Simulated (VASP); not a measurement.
# Y (Fd-3m) in VASP: notebook, part 2 of 2

VASP 6.6.1. Earlier steps stand in the parts before.

## (3) Single point, PBE (20.09 Å³/atom)

This run uses another cell than the first one, of 20.09 Å³/atom.

File INCAR:

```
SYSTEM = Y
  ALGO = Normal
  EDIFF = 1E-6
  ENCUT = 520
  GGA = PE
  ISIF = 2
  ISMEAR = -1
  LASPH = .True.
  LCHARG = .True.
  LELF = .True.
  LREAL = .False.
  LVHAR = .True.
  LWAVE = .False.
  NBANDS = 18
  NELM = 60
  PREC = Accurate
  SIGMA = 0.1
```

File KPOINTS:

```
k-points
0
Gamma
  11 11 11
  0 0 0
```

File POSCAR:

```
Y
1.0
    0.0000000000      2.7183112948      2.7183112948
    2.7183112948      0.0000000000      2.7183112948
    2.7183112948      2.7183112948      0.0000000000
Y
2
Direct
   -0.1250000000     -0.1250000000     -0.1250000000
    0.1250000000      0.1250000000      0.1250000000
```

Potentials or basis: VASP PAW PBE potentials, release 64 (Y_sv).

Command:

```console
$ cat potpaw_PBE.64/Y_sv/POTCAR > POTCAR
$ mpirun -np 1 vasp_std > vasp.out
```

OUTCAR:

```text
SYSTEM = Y
   EDIFF = 1E-6
   ENCUT = 520
   GGA = PE
   ISIF = 2
   ISMEAR = -1
   LASPH = .True.
   LREAL = .False.
   NELM = 60
   PREC = Accurate

 ion  position               nearest neighbor table
   1  0.875  0.875  0.875-   2 2.35   2 2.35   2 2.35   2 2.35
   2  0.125  0.125  0.125-   1 2.35   1 2.35   1 2.35   1 2.35

  LATTYP: Found a face centered cubic cell.
 ALAT       =     5.4366225896

  Lattice vectors:

 A1 = (   0.0000000000,   2.7183112948,   2.7183112948)
 A2 = (   2.7183112948,   0.0000000000,   2.7183112948)
 A3 = (   2.7183112948,   2.7183112948,   0.0000000000)

Analysis of symmetry for initial positions (statically):
=====================================================================
 Subroutine PRICEL returns:
 Original cell was already a primitive cell.

 Routine SETGRP: Setting up the symmetry group for a
 face centered cubic supercell.

 Subroutine GETGRP returns: Found 48 space group operations
 (whereof 12 operations were pure point group operations)
 out of a pool of 48 trial point group operations.

The static configuration has the point symmetry D_3d.
 The point group associated with its full space group is O_h .

Analysis of symmetry for dynamics (positions and initial velocities):
=====================================================================
 Subroutine PRICEL returns:
 Original cell was already a primitive cell.

 Routine SETGRP: Setting up the symmetry group for a
 face centered cubic supercell.

 Subroutine GETGRP returns: Found 48 space group operations
 (whereof 12 operations were pure point group operations)
 out of a pool of 48 trial point group operations.

The dynamic configuration has the point symmetry D_3d.
 The point group associated with its full space group is O_h .

 Subroutine INISYM returns: Found 48 space group operations
 (whereof 12 operations are pure point group operations),
 and found     1 'primitive' translations

----------------------------------------------------------------------------------------

[... 112 lines left out ...]
     AMIX_MAG =   1.60;   BMIX_MAG =  1.00
  volume/ion in A,a.u.               =      20.09       135.55
  Fermi-wavevector in a.u.,A,eV,Ry     =   1.339388  2.531077 24.408325  1.793961
  Thomas-Fermi vector in A             =   2.467784
   LORBIT       =      0    0 simple, 1 ext, 2 COOP (PROOUT), +10 PAW based schemes
   GGA     = PE    functional components
   LHFCALC =     F    Hartree Fock is set to
   AEXX    =    0.0000 exact exchange contribution
   IVDW    =     0    specifies the selected vdW correction
   LEPSILON=     F    determine dielectric tensor
   LRPA    =     F    only Hartree local field effects (RPA)
 non-spin polarized calculation
  energy-cutoff  :      520.00
  volume of cell :       40.17
 maximum number of plane-waves:      1092
 NGX is ok and might be reduce to    30

 number of electron      22.0000000 magnetization

 Free energy of the ion-electron system (eV)
  ---------------------------------------------------
  ext. energy  EPLUGINS =         0.00000000
  ---------------------------------------------------
  free energy    TOTEN  =        -6.36857903 eV

  energy without entropy =       -6.33585199  energy(sigma->0) =       -6.35221551

 E-fermi :   5.9316     XC(G=0): -11.3221

 val. band max:        5.8577613887   @ k =  -0.3636   0.0909   0.0000
 cond. band min:       5.9399145647   @ k =   0.3636   0.0000   0.0000
 fundamental gap:      0.0821531760
 Fermi energy:         5.9315647263

 k-point     1 :       0.0000    0.0000    0.0000
  band No.  band energies     occupation
      1     -38.3184      2.00000
      2     -35.3036      2.00000
      3     -18.7165      2.00000
      4     -18.7165      2.00000
      5     -18.7165      2.00000
      6     -15.7006      2.00000
[... 481 lines left out ...]
      5     -18.4687      2.00000
      6     -15.6967      2.00000
[... 10 lines left out ...]
     17       9.6050      0.00000
     18      13.5534      0.00000

 [... further k-points ...]

------------------------ aborting loop because EDIFF is reached ----------------------------------------

  FORCE on cell =-STRESS in cart. coord.  units (eV):
  Direction    XX          YY          ZZ          XY          YZ          ZX
  --------------------------------------------------------------------------------------
  -------------------------------------------------------------------------------------
  Total       10.5381650     10.5381650     10.5381650     -0.0000000      0.0000000      0.0000000
  in kB      420.2889896    420.2889896    420.2889896     -0.0000000      0.0000000      0.0000000
  external PRESSURE =     420.2889896 kB  Pullay stress =       0.0000000 kB

 VOLUME and BASIS-vectors are now :
 -----------------------------------------------------------------------------
  energy-cutoff  :      520.00
  volume of cell :       40.17
      direct lattice vectors                 reciprocal lattice vectors
     0.000000000  2.718311295  2.718311295    -0.183937727  0.183937727  0.183937727
     2.718311295  0.000000000  2.718311295     0.183937727 -0.183937727  0.183937727
     2.718311295  2.718311295  0.000000000     0.183937727  0.183937727 -0.183937727

 POSITION                                       TOTAL-FORCE (eV/Angst)
 -----------------------------------------------------------------------------------
      4.75704      4.75704      4.75704         0.000000     -0.000000     -0.000000
      0.67958      0.67958      0.67958        -0.000000      0.000000      0.000000
 -----------------------------------------------------------------------------------
    total drift:                               -0.000000      0.000000      0.000000

  FREE ENERGIE OF THE ION-ELECTRON SYSTEM (eV)
  ---------------------------------------------------
  free  energy   TOTEN  =        -6.3685790327 eV

  energy  without entropy=       -6.3358519876  energy(sigma->0) =       -6.35221551
```

Wall time 90 s (1 thread of Oxide Virtual Turin-like, shared host); peak memory 0.17 GiB.

Results:

```yaml
Free_energy: -6.3686 eV
Pressure: 42.0 GPa
Band_gap_on_the_k_mesh: zero (bands 11 and 12 overlap by 1.15 eV)
```

Caveat: the cell stands under pressure.

## (4) Single point, PBE (23.21 Å³/atom)

File INCAR:

```
PREC     = Accurate       # precision mode
ENCUT    = 520            # plane-wave cutoff, eV
EDIFF    = 1E-6           # SCF threshold, eV
ISMEAR   = -1             # smearing method
SIGMA    = 0.1            # smearing width, eV
LREAL    = F              # projectors in reciprocal space
LASPH    = T              # aspherical terms in the spheres
NELM     = 80             # most SCF steps
ALGO     = Normal         # electronic algorithm
ISIF     = 2              # what is computed and relaxed
LWAVE    = F              # write WAVECAR
LCHARG   = T              # write CHGCAR
GGA      = PE             # functional
LELF     = T              # ELF
LVHAR    = T            
NBANDS   = 18             # bands
```

File KPOINTS:

```
regular mesh
0
Gamma
  11 11 11
```

File POSCAR:

```
Y
1.0
    0.0000000000      2.8525250456      2.8525250456
    2.8525250456      0.0000000000      2.8525250456
    2.8525250456      2.8525250456      0.0000000000
Y
2
Direct
   -0.1250000000     -0.1250000000     -0.1250000000
    0.1250000000      0.1250000000      0.1250000000
```

Potentials or basis: VASP PAW PBE potentials, release 64 (Y_sv).

Command:

```console
$ cat potpaw_PBE.64/Y_sv/POTCAR > POTCAR
$ mpirun -np 1 vasp_std > vasp.out
```

OUTCAR:

```text
PREC = Accurate
   ENCUT = 520
   EDIFF = 1E-6
   ISMEAR = -1
   LREAL = F
   LASPH = T
   NELM = 80
   ISIF = 2
   GGA = PE

 ion  position               nearest neighbor table
   1  0.875  0.875  0.875-   2 2.47   2 2.47   2 2.47   2 2.47
   2  0.125  0.125  0.125-   1 2.47   1 2.47   1 2.47   1 2.47

  LATTYP: Found a face centered cubic cell.
 ALAT       =     5.7050500912

  Lattice vectors:

 A1 = (   0.0000000000,   2.8525250456,   2.8525250456)
 A2 = (   2.8525250456,   0.0000000000,   2.8525250456)
 A3 = (   2.8525250456,   2.8525250456,   0.0000000000)

Analysis of symmetry for initial positions (statically):
=====================================================================
 Subroutine PRICEL returns:
 Original cell was already a primitive cell.

 Routine SETGRP: Setting up the symmetry group for a
 face centered cubic supercell.

 Subroutine GETGRP returns: Found 48 space group operations
 (whereof 12 operations were pure point group operations)
 out of a pool of 48 trial point group operations.
[... 161 lines left out ...]
  free energy    TOTEN  =        -7.53568854 eV

  energy without entropy =       -7.48313016  energy(sigma->0) =       -7.50940935

 E-fermi :   4.8927     XC(G=0): -10.6617

 val. band max:        4.8247165734   @ k =  -0.4545   0.1818   0.0909
 cond. band min:       4.9137362332   @ k =  -0.2727   0.4545   0.1818
 fundamental gap:      0.0890196597
 Fermi energy:         4.8926780493

 k-point     1 :       0.0000    0.0000    0.0000
  band No.  band energies     occupation
      1     -38.8809      2.00000
      2     -36.8338      2.00000
      3     -19.3328      2.00000
      4     -19.3328      2.00000
      5     -19.3328      2.00000
      6     -16.9768      2.00000
[... 481 lines left out ...]
      5     -19.1643      2.00000
      6     -17.0342      2.00000
[... 10 lines left out ...]
     17       8.2447      0.00000
     18      11.6706      0.00000

 [... further k-points ...]

------------------------ aborting loop because EDIFF is reached ----------------------------------------

  FORCE on cell =-STRESS in cart. coord.  units (eV):
  Direction    XX          YY          ZZ          XY          YZ          ZX
  --------------------------------------------------------------------------------------
  -------------------------------------------------------------------------------------
  Total        5.9742724      5.9742724      5.9742724     -0.0000000      0.0000000     -0.0000000
  in kB      206.1945615    206.1945615    206.1945615     -0.0000000      0.0000000     -0.0000000
  external PRESSURE =     206.1945615 kB  Pullay stress =       0.0000000 kB

 VOLUME and BASIS-vectors are now :
 -----------------------------------------------------------------------------
  energy-cutoff  :      520.00
  volume of cell :       46.42
      direct lattice vectors                 reciprocal lattice vectors
     0.000000000  2.852525046  2.852525046    -0.175283299  0.175283299  0.175283299
     2.852525046  0.000000000  2.852525046     0.175283299 -0.175283299  0.175283299
     2.852525046  2.852525046  0.000000000     0.175283299  0.175283299 -0.175283299

 POSITION                                       TOTAL-FORCE (eV/Angst)
 -----------------------------------------------------------------------------------
      4.99192      4.99192      4.99192         0.000000      0.000000      0.000000
      0.71313      0.71313      0.71313        -0.000000     -0.000000     -0.000000
 -----------------------------------------------------------------------------------
    total drift:                               -0.000000      0.000000      0.000000

  FREE ENERGIE OF THE ION-ELECTRON SYSTEM (eV)
  ---------------------------------------------------
  free  energy   TOTEN  =        -7.5356885443 eV

  energy  without entropy=       -7.4831301626  energy(sigma->0) =       -7.50940935
```

Wall time 99 s (1 thread of Oxide Virtual Turin-like, shared host); peak memory 0.17 GiB.

Results:

- Free energy: -7.5357 eV
- Pressure: 20.6 GPa
- Band gap on the k mesh: zero (bands 11 and 12 overlap by 1.35 eV)

Caveat: the cell stands under pressure.

## (5) Single point, PBE (23.21 Å³/atom)

File INCAR:

```
SYSTEM = Y
PREC = Accurate
ENCUT = 520
EDIFF = 1E-6
ISMEAR = -1
SIGMA = 0.1
LREAL = .FALSE.
LASPH = .TRUE.
NELM = 60
ALGO = Normal
ISIF = 2
LWAVE = .FALSE.
LCHARG = .TRUE.
GGA = PE
LELF = .TRUE.
LVHAR = .TRUE.
NBANDS = 18
```

File KPOINTS:

```
regular mesh
0
G
  11 11 11
  0 0 0
```

POSCAR is that of step 4.

Potentials or basis: VASP PAW PBE potentials, release 64 (Y_sv).

Command:

```console
$ cat potpaw_PBE.64/Y_sv/POTCAR > POTCAR
$ mpirun -np 1 vasp_std > vasp.out
```

OUTCAR:

```text
SYSTEM = Y
   PREC = Accurate
   ENCUT = 520
   EDIFF = 1E-6
   ISMEAR = -1
   LREAL = .FALSE.
   LASPH = .TRUE.
   NELM = 60
   ISIF = 2
   GGA = PE

 ion  position               nearest neighbor table
   1  0.875  0.875  0.875-   2 2.47   2 2.47   2 2.47   2 2.47
   2  0.125  0.125  0.125-   1 2.47   1 2.47   1 2.47   1 2.47

  LATTYP: Found a face centered cubic cell.
 ALAT       =     5.7050500912

  Lattice vectors:

 A1 = (   0.0000000000,   2.8525250456,   2.8525250456)
 A2 = (   2.8525250456,   0.0000000000,   2.8525250456)
 A3 = (   2.8525250456,   2.8525250456,   0.0000000000)

Analysis of symmetry for initial positions (statically):
=====================================================================
 Subroutine PRICEL returns:
 Original cell was already a primitive cell.

 Routine SETGRP: Setting up the symmetry group for a
 face centered cubic supercell.

 Subroutine GETGRP returns: Found 48 space group operations
 (whereof 12 operations were pure point group operations)
 out of a pool of 48 trial point group operations.

The static configuration has the point symmetry D_3d.
 The point group associated with its full space group is O_h .

[... 160 lines left out ...]

 E-fermi :   4.8927     XC(G=0): -10.6617

 val. band max:        4.8247165734   @ k =  -0.4545   0.1818   0.0909
 cond. band min:       4.9137362332   @ k =  -0.2727   0.4545   0.1818
 fundamental gap:      0.0890196597
 Fermi energy:         4.8926780493

 k-point     1 :       0.0000    0.0000    0.0000
  band No.  band energies     occupation
      1     -38.8809      2.00000
      2     -36.8338      2.00000
      3     -19.3328      2.00000
      4     -19.3328      2.00000
      5     -19.3328      2.00000
      6     -16.9768      2.00000
[... 481 lines left out ...]
      5     -19.1643      2.00000
      6     -17.0342      2.00000
[... 10 lines left out ...]
     17       8.2447      0.00000
     18      11.6706      0.00000

 [... further k-points ...]

------------------------ aborting loop because EDIFF is reached ----------------------------------------

  FORCE on cell =-STRESS in cart. coord.  units (eV):
  Direction    XX          YY          ZZ          XY          YZ          ZX
  --------------------------------------------------------------------------------------
  -------------------------------------------------------------------------------------
  Total        5.9742724      5.9742724      5.9742724     -0.0000000      0.0000000     -0.0000000
  in kB      206.1945615    206.1945615    206.1945615     -0.0000000      0.0000000     -0.0000000
  external PRESSURE =     206.1945615 kB  Pullay stress =       0.0000000 kB

 VOLUME and BASIS-vectors are now :
 -----------------------------------------------------------------------------
  energy-cutoff  :      520.00
  volume of cell :       46.42
      direct lattice vectors                 reciprocal lattice vectors
     0.000000000  2.852525046  2.852525046    -0.175283299  0.175283299  0.175283299
     2.852525046  0.000000000  2.852525046     0.175283299 -0.175283299  0.175283299
     2.852525046  2.852525046  0.000000000     0.175283299  0.175283299 -0.175283299

 POSITION                                       TOTAL-FORCE (eV/Angst)
 -----------------------------------------------------------------------------------
      4.99192      4.99192      4.99192         0.000000      0.000000      0.000000
      0.71313      0.71313      0.71313        -0.000000     -0.000000     -0.000000
 -----------------------------------------------------------------------------------
    total drift:                               -0.000000      0.000000      0.000000

  FREE ENERGIE OF THE ION-ELECTRON SYSTEM (eV)
  ---------------------------------------------------
  free  energy   TOTEN  =        -7.5356885443 eV

  energy  without entropy=       -7.4831301626  energy(sigma->0) =       -7.50940935
```

OSZICAR:

```text
N       E                     dE             d eps       ncg     rms          rms(c)
DAV:   1     0.996516722197E+02    0.99652E+02   -0.11642E+04  2016   0.120E+03
DAV:   2    -0.166091129269E+01   -0.10131E+03   -0.99559E+02  2524   0.279E+02
DAV:   3    -0.763209233179E+01   -0.59712E+01   -0.58909E+01  3468   0.447E+01
DAV:   4    -0.778365166708E+01   -0.15156E+00   -0.15096E+00  2488   0.661E+00
DAV:   5    -0.778761156609E+01   -0.39599E-02   -0.39585E-02  2590   0.757E-01    0.376E+01
DAV:   6    -0.758377617347E+01    0.20384E+00   -0.21331E-01  3320   0.246E+00    0.218E+01
DAV:   7    -0.753351007026E+01    0.50266E-01   -0.28278E-01  3404   0.247E+00    0.139E+00
DAV:   8    -0.753590550665E+01   -0.23954E-02   -0.25604E-02  2386   0.113E+00    0.292E-01
DAV:   9    -0.753569873987E+01    0.20677E-03   -0.12683E-03  2400   0.236E-01    0.864E-02
DAV:  10    -0.753569015140E+01    0.85885E-05   -0.92216E-05  2368   0.846E-02    0.131E-02
DAV:  11    -0.753568951387E+01    0.63753E-06   -0.12521E-05  2990   0.170E-02    0.117E-02
DAV:  12    -0.753568854429E+01    0.96958E-06   -0.13620E-06  1640   0.984E-03
   1 F= -.75356885E+01 E0= -.75094094E+01  d E =-.525584E-01
```

Run time: 81 s. Hardware: 1 thread of Oxide Virtual Turin-like, shared host; peak memory 0.17 GiB.

What came out:

| Item | Value |
| --- | --- |
| Free energy | -7.5357 eV |
| Pressure | 20.6 GPa |
| Band gap on the k mesh | zero (bands 11 and 12 overlap by 1.35 eV) |

Caveat: the cell stands under pressure.

The gap in the log of VASP goes by the Fermi energy; the results here count the filled bands.